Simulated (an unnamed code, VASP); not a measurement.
## MgF2: VASP beside the unnamed code

```
Mg F
1.0
     0.00000    2.50363    2.50363
     2.50363    0.00000    2.50363
     2.50363    2.50363    0.00000
Mg F
1 2
Direct
  0.50000 0.50000 0.50000
  0.25000 0.25000 0.25000
  0.75000 0.75000 0.75000
```

Alike in both runs: functional PBE; k mesh 4 × 4 × 4; occupations gaussian, width 0.15 eV; no spin polarisation.

The unnamed code relaxed the structure, and its values are those at the end. VASP's run is a single point on that final structure, the one shown.

```csv
,VASP,unnamed code
version,VASP 6.6.1,unnamed code
potentials or method,"VASP PAW PBE potentials, release 64 (Mg_sv, F), cutoff 840 eV","scalar-relativistic, plane waves, PAW"
valence electrons in the cell,24,24
```

```tsv
	VASP	unnamed code	unnamed code less VASP
gap on the k mesh at the Fermi level (eV)	6.14	6.15	+0.012
least direct gap on the mesh (eV)	6.77	6.78	+0.011
pressure (GPa)	-0.6	-0.5	+0.04
```

The k mesh is coarse, so the values compare programs but aren't converged.

Run times:

- unnamed code: 7.8 s of wall time on 1 thread of an Intel Xeon at 2.5 GHz (Skylake/Cascade Lake), started by `dft run input.yaml --threads 1 --pin off --max-ram 2560MiB --backend cpu --events-out ev --progress --plain --runs-dir out`.

Each time is that of a single run on a shared host, so it is rough. The unnamed code's time covers its whole relaxation, of 4 steps. The unnamed code was a development build. These times show the scale of the cost.
